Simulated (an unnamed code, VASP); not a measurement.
**Na in VASP and in the unnamed code**

```
Na
1.0
     3.30755    0.00000    0.00000
    -1.65377    2.86442    0.00000
     0.00000    0.00000    5.35823
Na
2
Direct
  0.33333 0.66667 0.25000
  0.66667 0.33333 0.75000
```

Change from the starting cell: volume scaled by 0.76, PAW files.

Alike in both runs: task single point; functional LDA; k mesh 12 × 12 × 7; occupations fermi-dirac, width 0.05 eV; no spin polarisation.

```csv
,VASP,unnamed code
version,VASP 6.6.1,unnamed code
potentials or method,"VASP PAW LDA potentials, release 64 (Na_pv)","PAW with the unnamed code's default frozen-core files, scalar-relativistic"
plane-wave cutoff (eV),520,420
valence electrons in the cell,14,18
```

|  | VASP | unnamed code | unnamed code less VASP |
| --- | --- | --- | --- |
| pressure (GPa) | 4.2 | 4.2 | 0.00 |

LDA's correlation is that of Perdew and Zunger in VASP and of Perdew and Wang (1992) in the unnamed code. VASP's potentials hold 14 valence electrons a cell and the unnamed code's 18, so a difference there can come from the potentials and not from the codes.

Time and hardware:

|  | VASP | unnamed code |
| --- | --- | --- |
| wall time | not given | 2.5 s |
| run on | 1 core | 1 thread |
| processor | Intel Xeon 6975P-C (Granite Rapids) | Arm Neoverse V2 |
| launch command | `mpirun -np 1 vasp_std > vasp.out` | `dft run input.yaml --threads 1 --pin off --max-ram 2048MiB --backend cpu --events-out ev --progress --plain --runs-dir out` |

Each time is that of a single run on a host shared with other jobs, which can slow it. A time includes anything else that the run computed. The unnamed code was a development build. These times show the scale of the cost.
